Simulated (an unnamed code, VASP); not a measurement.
One calculation of Yb, two programs

```
Yb
1.0
     0.00000    2.97022    2.18103
     2.97022    0.00000    2.18103
     2.97022    2.97022    0.00000
Yb
1
Cartesian
  0.0000 0.0000 0.0000
```

Alike in both runs: task single point; functional PBE; k mesh 16 × 16 × 16; occupations gaussian, width 0.15 eV; no spin polarisation.

|  | VASP | unnamed code |
| --- | --- | --- |
| version | VASP 6.6.1 | unnamed code |
| potentials or method | VASP PAW PBE potentials, release 64 (Yb) | scalar-relativistic, plane waves, PAW |
| plane-wave cutoff (eV) | 520 | 420 |
| valence electrons in the cell | 24 | 24 |

VASP gave:

- gap on the k mesh at the Fermi level (eV): none
- pressure (GPa): -1.9
- traceless stress, the component that is largest in VASP (GPa): -0.12

Question: What did the unnamed code give for the same quantities?

Answer: gap on the k mesh at the Fermi level (eV): none; pressure (GPa): -1.7; traceless stress, the component that is largest in VASP (GPa): -0.12.

A gap of «none» marks a metal or a gap that the smearing closes.

Spin-orbit coupling is off throughout.

How long it took:

|  | VASP | unnamed code |
| --- | --- | --- |
| wall time | not given | 6.5 s |
| run on | 1 core | 2 threads |
| processor | Intel Xeon 8259CL | Arm Neoverse V1 |
| launch command | `mpirun -np 1 vasp_std > vasp.out` | `dft run input.yaml --threads 2 --pin off --max-ram 5120MiB --backend cpu --events-out ev --progress --plain --runs-dir out` |

Each run was timed once on a host shared with other jobs, which can slow it. A run may also have computed things that aren't shown. The unnamed code was a development build.
